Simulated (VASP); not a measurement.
# MnO (Manganosite): single point with PBE

Crystal: MnO (Manganosite).

```
Mn O
1.0
     0.00000    2.07809    2.07809
     2.07809    0.00000    2.07809
     2.07809    2.07809    0.00000
Mn O
1 1
Direct
  0.00000 0.00000 0.00000
  0.50000 0.50000 0.50000
```

This cell differs from its parent crystal: volume scaled by 1.040.

```
Program             : VASP 6.6.1
Task                : single point
Functional          : PBE
Potentials or basis : VASP PAW PBE potentials, release 64 (Mn_pv, O)
Cutoff              : 520 eV
k mesh              : 14 × 14 × 14
Occupations         : gaussian, width 0.05 eV
Spin                : no spin polarisation
```

```json
{
  "Pressure": "-8.1 GPa"
}
```

Levels at points of the mesh, in eV from the Fermi level:
| k point | band 7 | band 8 | band 9 | band 10 | band 11 | band 12 | band 13 | band 14 |
| --- | --- | --- | --- | --- | --- | --- | --- | --- |
| (0.00, 0.00, 0.00) | -4.60 | -1.62 | -1.62 | -1.62 | -0.87 | -0.87 | 1.42 | 15.42 |
| (0.50, 0.00, 0.00) | -6.85 | -0.21 | -0.21 | 0.04 | 2.31 | 2.31 | 4.86 | 10.44 |
| (0.50, 0.50, 0.00) | -5.73 | -3.29 | -0.19 | 0.26 | 0.26 | 0.48 | 7.87 | 9.63 |

Wall time 36 s on 1 thread of Intel Xeon 8259CL (shared host), peak memory 0.16 GiB.

Caveat: an odd number of electrons without spin polarisation forces a metal; a magnetic or distorted state may lie lower; the run has no spin polarisation; semilocal functionals often make such compounds metallic where correlation or magnetic order opens a gap, which also shifts bond lengths. Spin polarisation is off, so any magnetic state and its effect on volume and gap are missing.
